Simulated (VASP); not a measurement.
# Fe (Im-3m) in VASP: single point with PBE

Aim: the single point of Fe with PBE.

Program: VASP 6.6.1. These are calculated values, not measurements. Logs are shortened: lines on timing, memory, paths and dates and some standing lists are left out, and cuts for length are marked.

### Step 1. The cell of the first run

Symmetry: Im-3m, No. 229, cubic system. The conventional cell has a = 2.858 Å, b = 2.858 Å, c = 2.858 Å, α = 90.00°, β = 90.00°, γ = 90.00°. Within 3.3 Å of Fe (site symmetry m-3m) lie 14 Fe at 2.48 to 2.86 Å.

### Step 2. Single point, PBE, collinear spin, ferromagnetic start

INCAR reads:

```
PREC = Accurate
ENCUT = 600
EDIFF = 1E-6
ISMEAR = -1
SIGMA = 0.1
LREAL = F
LASPH = T
NELM = 200
ALGO = Normal
ISIF = 2
LWAVE = F
LCHARG = F
ISPIN = 2
MAGMOM = 2.5
LORBIT = 11
LMAXMIX = 4
GGA = PE
NBANDS = 14
GGA_COMPAT = F
```

KPOINTS reads:

```
regular mesh
0
Gamma
  8 8 8
```

POSCAR reads:

```
Fe
1.0
   -1.4290108122      1.4290108122      1.4290108122
    1.4290108122     -1.4290108122      1.4290108122
    1.4290108122      1.4290108122     -1.4290108122
Fe
1
Direct
    0.0000000000      0.0000000000      0.0000000000
```

Potentials or basis: VASP PAW PBE potentials, release 64 (Fe).

The run is started by

```bash
$ cat potpaw_PBE.64/Fe/POTCAR > POTCAR
$ mpirun -np 1 vasp_std > vasp.out
```

OUTCAR:

```text
PREC = Accurate
   ENCUT = 600
   EDIFF = 1E-6
   ISMEAR = -1
   LREAL = F
   LASPH = T
   NELM = 200
   ISIF = 2
   ISPIN = 2
   LORBIT = 11
   GGA = PE

 ion  position               nearest neighbor table
   1  0.000  0.000  0.000-

  LATTYP: Found a body centered cubic cell.
 ALAT       =     2.8580216244

  Lattice vectors:

 A1 = (  -1.4290108122,   1.4290108122,   1.4290108122)
 A2 = (   1.4290108122,  -1.4290108122,   1.4290108122)
 A3 = (   1.4290108122,   1.4290108122,  -1.4290108122)

Analysis of symmetry for initial positions (statically):
=====================================================================
 Subroutine PRICEL returns:
 Original cell was already a primitive cell.

 Routine SETGRP: Setting up the symmetry group for a
 body centered cubic supercell.

 Subroutine GETGRP returns: Found 48 space group operations
 (whereof 48 operations were pure point group operations)
 out of a pool of 48 trial point group operations.

The static configuration has the point symmetry O_h .

Analysis of symmetry for dynamics (positions and initial velocities):
=====================================================================
 Subroutine PRICEL returns:
 Original cell was already a primitive cell.

 Routine SETGRP: Setting up the symmetry group for a
 body centered cubic supercell.

 Subroutine GETGRP returns: Found 48 space group operations
 (whereof 48 operations were pure point group operations)
 out of a pool of 48 trial point group operations.

The dynamic configuration has the point symmetry O_h .

Analysis of structural, dynamic, and magnetic symmetry:
=====================================================================
 Subroutine PRICEL returns:
 Original cell was already a primitive cell.

 Routine SETGRP: Setting up the symmetry group for a
 body centered cubic supercell.

 Subroutine GETGRP returns: Found 48 space group operations
 (whereof 48 operations were pure point group operations)
 out of a pool of 48 trial point group operations.

The overall configuration has the point symmetry O_h .

 Subroutine INISYM returns: Found 48 space group operations
 (whereof 48 operations are pure point group operations),
 and found     1 'primitive' translations

----------------------------------------------------------------------------------------

                                     Primitive cell

  volume of cell :      11.6726

  direct lattice vectors                    reciprocal lattice vectors
    -1.429010812  1.429010812  1.429010812     0.000000000  0.349892384  0.349892384
     1.429010812 -1.429010812  1.429010812     0.349892384  0.000000000  0.349892384
     1.429010812  1.429010812 -1.429010812     0.349892384  0.349892384  0.000000000

  length of vectors
[... 123 lines left out ...]
  free energy    TOTEN  =        -8.24312378 eV

  energy without entropy =       -8.20767904  energy(sigma->0) =       -8.22540141

 E-fermi :   5.5551     XC(G=0): -12.9613

 val. band max:        5.5537373714   @ k =   0.1250   0.1250   0.1250
 cond. band min:       5.5879847955   @ k =   0.5000   0.5000   0.5000
 fundamental gap:      0.0342474241
 Fermi energy:         5.5550558547

 spin component 1

 k-point     1 :       0.0000    0.0000    0.0000
  band No.  band energies     occupation
      1      -2.7178      1.00000
      2       3.2693      1.00000
      3       3.2693      1.00000
      4       3.2693      1.00000
      5       4.4599      0.99998
      6       4.4599      0.99998
      7      30.3170      0.00000
      8      30.3170      0.00000
      9      30.3170      0.00000
     10      35.2341      0.00000
     11      35.2341      0.00000
     12      37.3611      0.00000
     13      37.3611      0.00000
     14      37.3611      0.00000
[... 379 lines left out ...]
      3       3.7144      1.00000
      4       4.1260      1.00000
      5       5.2310      0.96233
      6       7.7888      0.00000
      7      17.0934      0.00000
      8      19.9890      0.00000
      9      22.7145      0.00000
     10      26.1152      0.00000
     11      35.5949      0.00000
     12      37.5904      0.00000
     13      40.4476      0.00000
     14      45.1983      0.00000

 [... further k-points ...]

 spin component 2

 k-point     1 :       0.0000    0.0000    0.0000
  band No.  band energies     occupation
      1      -2.5673      1.00000
      2       5.2992      0.92813
      3       5.2993      0.92805
      4       5.2993      0.92805
      5       7.2516      0.00000
      6       7.2518      0.00000
      7      30.0289      0.00000
      8      30.0289      0.00000
      9      30.0289      0.00000
     10      35.3810      0.00000
     11      35.3810      0.00000
     12      38.0468      0.00000
     13      38.0468      0.00000
     14      38.0469      0.00000
[... 379 lines left out ...]
      3       5.6798      0.22308
      4       6.2105      0.00142
      5       7.4867      0.00000
      6       9.3735      0.00000
      7      17.9087      0.00000
      8      20.5882      0.00000
      9      23.3314      0.00000
     10      26.5828      0.00000
     11      36.3223      0.00000
     12      38.0280      0.00000
     13      40.8940      0.00000
     14      45.6060      0.00000

 [... further k-points ...]

------------------------ aborting loop because EDIFF is reached ----------------------------------------

  FORCE on cell =-STRESS in cart. coord.  units (eV):
  Direction    XX          YY          ZZ          XY          YZ          ZX
  --------------------------------------------------------------------------------------
  -------------------------------------------------------------------------------------
  Total       -0.2666895     -0.2666895     -0.2666895     -0.0000000     -0.0000000      0.0000000
  in kB      -36.6058077    -36.6058077    -36.6058077     -0.0000000     -0.0000000      0.0000000
  external PRESSURE =     -36.6058077 kB  Pullay stress =       0.0000000 kB

 VOLUME and BASIS-vectors are now :
 -----------------------------------------------------------------------------
  energy-cutoff  :      600.00
  volume of cell :       11.67
      direct lattice vectors                 reciprocal lattice vectors
    -1.429010812  1.429010812  1.429010812     0.000000000  0.349892384  0.349892384
     1.429010812 -1.429010812  1.429010812     0.349892384  0.000000000  0.349892384
     1.429010812  1.429010812 -1.429010812     0.349892384  0.349892384  0.000000000

 POSITION                                       TOTAL-FORCE (eV/Angst)
 -----------------------------------------------------------------------------------
      0.00000      0.00000      0.00000        -0.000000      0.000000      0.000000
 -----------------------------------------------------------------------------------
    total drift:                                0.000000     -0.000000      0.000000

  FREE ENERGIE OF THE ION-ELECTRON SYSTEM (eV)
  ---------------------------------------------------
  free  energy   TOTEN  =        -8.2431237761 eV

  energy  without entropy=       -8.2076790365  energy(sigma->0) =       -8.22540141

 total charge

# of ion       s       p       d       tot
------------------------------------------
    1        0.474   0.519   6.220   7.213

 magnetization (x)

# of ion       s       p       d       tot
------------------------------------------
    1       -0.015  -0.061   2.357   2.281
```

Wall time 9 s (1 thread of Intel Xeon 8481C, shared host); peak memory 0.14 GiB.

What came out:

- Free energy: -8.2431 eV
- Pressure: -3.7 GPa
- Net moment: 2.27 μB per cell
- Site moments: Fe +2.28 μB
- Valence electrons inside the program's atomic spheres: Fe 7.21

Caveat: the k points lie up to 0.39 Å⁻¹ apart.
